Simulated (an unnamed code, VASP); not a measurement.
# Two plane-wave programs on In

```
CELL_PARAMETERS angstrom
-1.76291 1.76291 2.33636
1.76291 -1.76291 2.33636
1.62730 1.62730 -2.33636
ATOMIC_POSITIONS crystal
In 0.00000 0.00000 0.00000
```

Change from the starting cell: engineering shear strain xy -0.0800, normal strain along z -0.0233.

Alike in both runs: task single point; functional PBE; k mesh 18 × 18 × 18; occupations gaussian, width 0.15 eV; no spin polarisation.

|  | VASP | unnamed code |
| --- | --- | --- |
| version | VASP 6.6.1 | unnamed code |
| potentials or method | VASP PAW PBE potentials, release 64 (In_d) | scalar-relativistic, plane waves, PAW |
| plane-wave cutoff (eV) | 520 | 420 |
| valence electrons in the cell | 13 | 13 |

VASP gave:

* gap on the k mesh at the Fermi level (eV): none
* pressure (GPa): 0.9
* traceless stress, the component that is largest in VASP (GPa): 0.11

Which values does the unnamed code return?

gap on the k mesh at the Fermi level (eV): none; pressure (GPa): 1.0; traceless stress, the component that is largest in VASP (GPa): 0.11.

A gap of «none» marks a metal or a gap that the smearing closes.

Time and hardware:

- unnamed code: 21 s of wall time on 1 thread of an Arm Neoverse V1, started by `dft run input.yaml --threads 1 --pin off --max-ram 2048MiB --backend cpu --events-out ev --progress --plain --runs-dir out`.

Each run was timed once on a shared host, so it is rough. A time includes anything else that the run computed. The unnamed code was a development build.
